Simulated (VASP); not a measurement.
# Al2O3 (R-3c) in VASP: notebook

Runs on Al2O3. Level: PBE. Tasks: single point.

Program: VASP 6.6.1. These are calculated values, not measurements. Logs are shortened: lines on timing, memory, paths and dates and some standing lists are left out, and cuts for length are marked.

## Step 1: The cell of the first run

Symmetry: R-3c, No. 167, trigonal system. Conventional cell: a = 4.780 Å, b = 4.780 Å, c = 13.020 Å, α = 90.00°, β = 90.00°, γ = 120.00°. Within 2.5 Å of Al (site symmetry 3) lie 6 O at 1.86 to 1.98 Å. O (site symmetry 2) has 4 Al at 1.86 to 1.98 Å and 12 O at 2.54 to 2.88 Å within 2.9 Å.

## Step 2: Single point, PBE

The input, INCAR:

```
PREC     = Accurate       # precision mode
ENCUT    = 600            # plane-wave cutoff, eV
EDIFF    = 1E-6           # SCF threshold, eV
ISMEAR   = 0              # smearing method
SIGMA    = 0.02           # smearing width, eV
LREAL    = F              # projectors in reciprocal space
LASPH    = T              # aspherical terms in the spheres
NELM     = 120            # most SCF steps
ALGO     = Normal         # electronic algorithm
ISIF     = 2              # what is computed and relaxed
LWAVE    = F              # write WAVECAR
LCHARG   = F              # write CHGCAR
GGA      = PE             # functional
NBANDS   = 35             # bands
GGA_COMPAT= F
```

The input, KPOINTS:

```
Automatic mesh
0
Gamma
  6 6 6
```

The input, POSCAR:

```
Al2O3
1.0
    2.3900000000      1.3798671000      4.3400000000
   -2.3900000000      1.3798671000      4.3400000000
    0.0000000000     -2.7597343000      4.3400000000
Al O
4 6
Direct
    0.3523000000      0.3523000000      0.3523000000
    0.1477000000      0.1477000000      0.1477000000
    0.6477000000      0.6477000000      0.6477000000
    0.8523000000      0.8523000000      0.8523000000
    0.5564000000      0.9436000000      0.2500000000
    0.2500000000      0.5564000000      0.9436000000
    0.9436000000      0.2500000000      0.5564000000
    0.4436000000      0.0564000000      0.7500000000
    0.7500000000      0.4436000000      0.0564000000
    0.0564000000      0.7500000000      0.4436000000
```

Potentials or basis: VASP PAW PBE potentials, release 64 (Al, O).

Started as:

```bash
$ cat potpaw_PBE.64/Al/POTCAR potpaw_PBE.64/O/POTCAR > POTCAR
$ mpirun -np 1 vasp_std > vasp.out
```

OUTCAR:

```text
PREC = Accurate
   ENCUT = 600
   EDIFF = 1E-6
   ISMEAR = 0
   LREAL = F
   LASPH = T
   NELM = 120
   ISIF = 2
   GGA = PE

 ion  position               nearest neighbor table
   1  0.352  0.352  0.352-   9 1.86   8 1.86  10 1.86   7 1.98   5 1.98   6 1.98   2 2.66   3 2.80
                             3 2.80   3 2.80   2 3.23   2 3.23   2 3.23
   2  0.148  0.148  0.148-  10 1.86   8 1.86   9 1.86   6 1.98   5 1.98   7 1.98   1 2.66   4 2.80
                             4 2.80   4 2.80   1 3.23   1 3.23   1 3.23
   3  0.648  0.648  0.648-   6 1.86   5 1.86   7 1.86  10 1.98   8 1.98   9 1.98   4 2.66   1 2.80
                             1 2.80   1 2.80   4 3.23   4 3.23   4 3.23
   4  0.852  0.852  0.852-   7 1.86   5 1.86   6 1.86   9 1.98   8 1.98  10 1.98   3 2.66   2 2.80
                             2 2.80   2 2.80   3 3.23   3 3.23   3 3.23
   5  0.556  0.944  0.250-   3 1.86   4 1.86   1 1.98   2 1.98
   6  0.250  0.556  0.944-   3 1.86   4 1.86   2 1.98   1 1.98
   7  0.944  0.250  0.556-   4 1.86   3 1.86   1 1.98   2 1.98
   8  0.444  0.056  0.750-   1 1.86   2 1.86   3 1.98   4 1.98
   9  0.750  0.444  0.056-   1 1.86   2 1.86   4 1.98   3 1.98
  10  0.056  0.750  0.444-   2 1.86   1 1.86   3 1.98   4 1.98

  LATTYP: Found a trigonal (rhomboedric) cell.
 ALAT       =     5.1431248491
 COS(alpha) =     0.5681114766

  Lattice vectors:

 A1 = (   2.3900000000,   1.3798671000,   4.3400000000)
 A2 = (  -2.3900000000,   1.3798671000,   4.3400000000)
 A3 = (   0.0000000000,  -2.7597343000,   4.3400000000)

Analysis of symmetry for initial positions (statically):
=====================================================================
 Subroutine PRICEL returns:
 Original cell was already a primitive cell.

 Routine SETGRP: Setting up the symmetry group for a
 trigonal (rhombohedral) supercell.

 Subroutine GETGRP returns: Found 12 space group operations
 (whereof  6 operations were pure point group operations)
 out of a pool of 12 trial point group operations.

The static configuration has the point symmetry S_6 .
 The point group associated with its full space group is D_3d.

Analysis of symmetry for dynamics (positions and initial velocities):
=====================================================================
 Subroutine PRICEL returns:
 Original cell was already a primitive cell.

 Routine SETGRP: Setting up the symmetry group for a
 trigonal (rhombohedral) supercell.

 Subroutine GETGRP returns: Found 12 space group operations
 (whereof  6 operations were pure point group operations)
 out of a pool of 12 trial point group operations.

The dynamic configuration has the point symmetry S_6 .
 The point group associated with its full space group is D_3d.

 Subroutine INISYM returns: Found 12 space group operations
 (whereof  6 operations are pure point group operations),
 and found     1 'primitive' translations

----------------------------------------------------------------------------------------

                                     Primitive cell

  volume of cell :      85.8769

  direct lattice vectors                    reciprocal lattice vectors
     2.390000000  1.379867100  4.340000000     0.209205021  0.120784576  0.076804916
    -2.390000000  1.379867100  4.340000000    -0.209205021  0.120784576  0.076804916
     0.000000000 -2.759734300  4.340000000     0.000000000 -0.241569152  0.076804914

  length of vectors
     5.143124849  5.143124849  5.143124868     0.253485009  0.253485009  0.253485009

  position of ions in fractional coordinates (direct lattice)
     0.352300000  0.352300000  0.352300000
     0.147700000  0.147700000  0.147700000
     0.647700000  0.647700000  0.647700000
     0.852300000  0.852300000  0.852300000
     0.556400000  0.943600000  0.250000000
     0.250000000  0.556400000  0.943600000
     0.943600000  0.250000000  0.556400000
     0.443600000  0.056400000  0.750000000
     0.750000000  0.443600000  0.056400000
     0.056400000  0.750000000  0.443600000

  ion indices of the primitive-cell ions
   primitive index   ion index
                 1           1
                 2           2
                 3           3
                 4           4
                 5           5
                 6           6
                 7           7
                 8           8
                 9           9
                10          10

----------------------------------------------------------------------------------------

 KPOINTS: Automatic mesh

Automatic generation of k-mesh.
 Grid dimensions read from file:
 generate k-points for:    6    6    6

 Generating k-lattice:

  Cartesian coordinates                     Fractional coordinates (reciprocal lattice)
     0.034867503  0.020130763  0.012800819     0.166666667  0.000000000 -0.000000000
    -0.034867503  0.020130763  0.012800819     0.000000000  0.166666667 -0.000000000
     0.000000000 -0.040261525  0.012800819    -0.000000000 -0.000000000  0.166666667

  Length of vectors
     0.042247501  0.042247501  0.042247502

  Shift w.r.t. Gamma in fractional coordinates (k-lattice)
     0.000000000  0.000000000  0.000000000

 Subroutine IBZKPT returns following result:
 ===========================================

 Found     32 irreducible k-points:

 Following reciprocal coordinates:
            Coordinates               Weight
  0.000000  0.000000  0.000000      1.000000
  0.166667 -0.000000  0.000000      6.000000
  0.333333 -0.000000  0.000000      6.000000
  0.500000  0.000000  0.000000      3.000000
  0.166667  0.166667  0.000000      6.000000
  0.333333  0.166667  0.000000     12.000000
[... 16 lines left out ...]
  0.500000  0.500000  0.166667      6.000000
 -0.333333  0.500000  0.166667     12.000000
 [... further k-points ...]
   k-points           NKPTS =     32   k-points in BZ     NKDIM =     32   number of bands    NBANDS=     35
   number of dos      NEDOS =    301   number of ions     NIONS =     10
   total plane-waves  NPLWV =  74088
   dimension x,y,z NGX =    42 NGY =   42 NGZ =   42
   dimension x,y,z NGXF=    84 NGYF=   84 NGZF=   84
   ions per type =               4   6
   NGX,Y,Z   is equivalent  to a cutoff of  13.58, 13.58, 13.58 a.u.
   NGXF,Y,Z  is equivalent  to a cutoff of  27.15, 27.15, 27.15 a.u.
 SYSTEM =  unknown system
   PREC   = accura    normal or accurate (medium, high low for compatibility)
   ISTART =      0    job   : 0-new  1-cont  2-samecut
   ICHARG =      2    charge: 1-file 2-atom 10-const
   ISPIN  =      1    spin polarized calculation?
   LNONCOLLINEAR =      F non collinear calculations
   LSORBIT =      F    spin-orbit coupling
   LASPH  =      T    aspherical Exc in radial PAW
   ENCUT  =  600.0 eV  44.10 Ry    6.64 a.u.  10.27 10.27 10.27*2*pi/ulx,y,z
   NELM   =    120;   NELMIN=  2; NELMDL= -5     # of ELM steps
   EDIFF  = 0.1E-05   stopping-criterion for ELM
   LREAL  =      F    real-space projection
   EDIFFG = 0.1E-04   stopping-criterion for IOM
   NSW    =      0    number of steps for IOM
   IBRION =     -1    ionic relax: 0-MD 1-quasi-New 2-CG
   NFREE  =      0    steps in history (QN), initial steepest desc. (CG)
   ISIF   =      2    stress and relaxation
   ISYM   =      2    0-nonsym 1-usesym 2-fastsym
   POTIM  = 0.5000    time-step for ionic-motion
   TEBEG  =    0.0;   TEEND  =   0.0 temperature during run
   PSTRESS=    0.0 pullay stress
   NELECT =      48.0000    total number of electrons
   NUPDOWN=      -1.0000    fix difference up-down
   EMIN   =  10.00;   EMAX   =-10.00  energy-range for DOS
   EFERMI =   0.00;   METHOD = LEGACY
   ISMEAR =     0;   SIGMA  =   0.02  broadening in eV -4-tet -1-fermi 0-gaus
   EFERMI_NEDOS =   21; number of points for ismear=-14 and -15
   IALGO  =     38    algorithm
   IMIX   =      4    mixing-type and parameters
     AMIX     =   0.40;   BMIX     =  1.00
     AMIX_MAG =   1.60;   BMIX_MAG =  1.00
  volume/ion in A,a.u.               =       8.59        57.95
  Fermi-wavevector in a.u.,A,eV,Ry     =   1.348538  2.548367 24.742940  1.818555
  Thomas-Fermi vector in A             =   2.476199
   LORBIT       =      0    0 simple, 1 ext, 2 COOP (PROOUT), +10 PAW based schemes
   GGA     = PE    functional components
   LHFCALC =     F    Hartree Fock is set to
   AEXX    =    0.0000 exact exchange contribution
   IVDW    =     0    specifies the selected vdW correction
   LEPSILON=     F    determine dielectric tensor
   LRPA    =     F    only Hartree local field effects (RPA)
 non-spin polarized calculation
 Gauss-broadening in eV      SIGMA  =   0.02
  energy-cutoff  :      600.00
  volume of cell :       85.88
 maximum number of plane-waves:      2916
 NGX is ok and might be reduce to    42

 number of electron      48.0000003 magnetization

 Free energy of the ion-electron system (eV)
  ---------------------------------------------------
  ext. energy  EPLUGINS =         0.00000000
  ---------------------------------------------------
  free energy    TOTEN  =       -74.80619666 eV

  energy without entropy =      -74.80619666  energy(sigma->0) =      -74.80619666

 E-fermi :   6.1930     XC(G=0): -11.6361

 val. band max:        6.0373576809   @ k =   0.0000   0.0000   0.0000
 cond. band min:      12.1115638951   @ k =   0.0000   0.0000   0.0000
 fundamental gap:      6.0742062142
 Fermi energy:         6.1930001823

 k-point     1 :       0.0000    0.0000    0.0000
  band No.  band energies     occupation
      1     -13.1396      2.00000
      2     -10.8356      2.00000
      3     -10.5739      2.00000
      4     -10.5739      2.00000
      5     -10.2605      2.00000
      6     -10.2605      2.00000
[... 27 lines left out ...]
     34      19.4218      0.00000
     35      20.5531      0.00000

 k-point     2 :       0.1667   -0.0000    0.0000
  band No.  band energies     occupation
      1     -12.9982      2.00000
      2     -10.9123      2.00000
      3     -10.6498      2.00000
      4     -10.6010      2.00000
      5     -10.3274      2.00000
      6     -10.2698      2.00000
[... 27 lines left out ...]
     34      18.8859      0.00000
     35      20.4093      0.00000

 k-point     3 :       0.3333   -0.0000    0.0000
  band No.  band energies     occupation
      1     -12.5964      2.00000
      2     -11.3687      2.00000
      3     -10.6278      2.00000
      4     -10.5932      2.00000
      5     -10.4689      2.00000
      6     -10.3312      2.00000
[... 27 lines left out ...]
     34      19.4438      0.00000
     35      19.6455      0.00000
[... 723 lines left out ...]
 k-point    23 :       0.5000    0.5000    0.1667
  band No.  band energies     occupation
      1     -12.1273      2.00000
      2     -11.4343      2.00000
      3     -11.0935      2.00000
      4     -10.8642      2.00000
      5     -10.4914      2.00000
      6     -10.2144      2.00000
[... 27 lines left out ...]
     34      19.3536      0.00000
     35      19.6574      0.00000

 k-point    24 :      -0.3333    0.5000    0.1667
  band No.  band energies     occupation
      1     -11.8511      2.00000
      2     -11.4821      2.00000
      3     -11.2415      2.00000
      4     -11.0237      2.00000
      5     -10.4415      2.00000
      6     -10.2379      2.00000
[... 27 lines left out ...]
     34      19.3710      0.00000
     35      19.4991      0.00000

 [... further k-points ...]

------------------------ aborting loop because EDIFF is reached ----------------------------------------

  FORCE on cell =-STRESS in cart. coord.  units (eV):
  Direction    XX          YY          ZZ          XY          YZ          ZX
  --------------------------------------------------------------------------------------
  -------------------------------------------------------------------------------------
  Total        2.2482183      2.2482183      2.3946543      0.0000000     -0.0000000      0.0000000
  in kB       41.9442967     41.9442960     44.6763059      0.0000000     -0.0000003      0.0000000
  external PRESSURE =      42.8549662 kB  Pullay stress =       0.0000000 kB

 VOLUME and BASIS-vectors are now :
 -----------------------------------------------------------------------------
  energy-cutoff  :      600.00
  volume of cell :       85.88
      direct lattice vectors                 reciprocal lattice vectors
     2.390000000  1.379867100  4.340000000     0.209205021  0.120784576  0.076804916
    -2.390000000  1.379867100  4.340000000    -0.209205021  0.120784576  0.076804916
     0.000000000 -2.759734300  4.340000000     0.000000000 -0.241569152  0.076804914

 POSITION                                       TOTAL-FORCE (eV/Angst)
 -----------------------------------------------------------------------------------
      0.00000     -0.00000      4.58695        -0.000000      0.000000     -0.031250
      0.00000     -0.00000      1.92305        -0.000000     -0.000000      0.031250
      0.00000     -0.00000      8.43305        -0.000000     -0.000000      0.031250
      0.00000     -0.00000     11.09695        -0.000000      0.000000     -0.031250
     -0.92541      1.37987      7.59500        -0.015098      0.000000     -0.000000
     -0.73230     -1.49136      7.59500         0.007549     -0.013075      0.000000
      1.65770      0.11149      7.59500         0.007549      0.013075      0.000000
      0.92541     -1.37987      5.42500         0.015098      0.000000     -0.000000
      0.73230      1.49136      5.42500        -0.007549      0.013075      0.000000
     -1.65770     -0.11149      5.42500        -0.007549     -0.013075      0.000000
 -----------------------------------------------------------------------------------
    total drift:                               -0.000000      0.000000      0.000000

  FREE ENERGIE OF THE ION-ELECTRON SYSTEM (eV)
  ---------------------------------------------------
  free  energy   TOTEN  =       -74.8061966612 eV

  energy  without entropy=      -74.8061966612  energy(sigma->0) =      -74.80619666
```

Wall time 2.4 min (1 thread of Intel Xeon (Emerald Rapids), shared host); peak memory 0.29 GiB.

What came out:

```
Free energy            : -74.8062 eV
Pressure               : 4.3 GPa
Largest force          : 0.031 eV/Å
Band gap on the k mesh : 6.07 eV
```

Forces in eV/Å, atoms in the order of the input:
```
Al   0.000  0.000 -0.031
Al   0.000  0.000  0.031
Al   0.000  0.000  0.031
Al   0.000  0.000 -0.031
O   -0.015  0.000  0.000
O    0.008 -0.013  0.000
O    0.008  0.013  0.000
O    0.015  0.000  0.000
O   -0.008  0.013  0.000
O   -0.008 -0.013  0.000
```

Caveat: the cell stands under pressure. A k mesh can miss the band edges.

## Step 3: Single point, PBE

The input, INCAR:

```
PREC = Accurate
ENCUT = 600
EDIFF = 1E-6
ISMEAR = 0
SIGMA = 0.02
LREAL = False
LASPH = True
NELM = 120
ALGO = Normal
ISIF = 2
LWAVE = False
LCHARG = False
GGA = PE
NBANDS = 35
GGA_COMPAT = False
```

The input, KPOINTS:

```
regular mesh
0
Gamma
  6 6 6
```

POSCAR: that of step 2 with these lines changed.

```diff
@@ -2,5 +2,5 @@
 1.0
-    2.3900000000      1.3798671000      4.3400000000
-   -2.3900000000      1.3798671000      4.3400000000
-    0.0000000000     -2.7597343000      4.3400000000
+    2.3899999913      1.3798671217      4.3400000053
+   -2.3899999913      1.3798671217      4.3400000053
+    0.0000000000     -2.7597342934      4.3399999894
 Al O
```

Potentials or basis: VASP PAW PBE potentials, release 64 (Al, O).

Started as:

```bash
$ cat potpaw_PBE.64/Al/POTCAR potpaw_PBE.64/O/POTCAR > POTCAR
$ mpirun -np 1 vasp_std > vasp.out
```

Wall time 2.5 min (1 thread of Intel Xeon (Emerald Rapids), shared host); peak memory 0.29 GiB.

It converged, with:

- Free energy: -74.8062 eV
- Pressure: 4.3 GPa
- Largest force: 0.031 eV/Å
- Band gap on the k mesh: 6.07 eV

Forces on the atoms (eV/Å):
```
Al   0.000  0.000 -0.031
Al   0.000  0.000  0.031
Al   0.000  0.000  0.031
Al   0.000  0.000 -0.031
O   -0.015  0.000  0.000
O    0.008 -0.013  0.000
O    0.008  0.013  0.000
O    0.015  0.000  0.000
O   -0.008  0.013  0.000
O   -0.008 -0.013  0.000
```

Stress tensor (GPa, compression positive):
```
4.19 0.00 0.00
0.00 4.19 0.00
0.00 0.00 4.47
```

Levels at points of the mesh, in eV from the valence-band top:
```csv
k point,band 21,band 22,band 23,band 24,band 25,band 26,band 27,band 28
"(0.00, 0.00, 0.00)",-0.50,-0.06,-0.06,0.00,6.07,9.03,10.60,11.45
"(0.50, 0.00, 0.00)",-0.90,-0.90,-0.27,-0.27,9.34,9.34,9.53,9.53
"(0.50, 0.50, 0.00)",-1.02,-0.92,-0.73,-0.26,9.56,9.60,9.80,10.29
"(0.50, 0.50, 0.50)",-0.39,-0.39,-0.39,-0.39,8.54,8.54,10.99,10.99
```

Caveat: the cell stands under pressure.
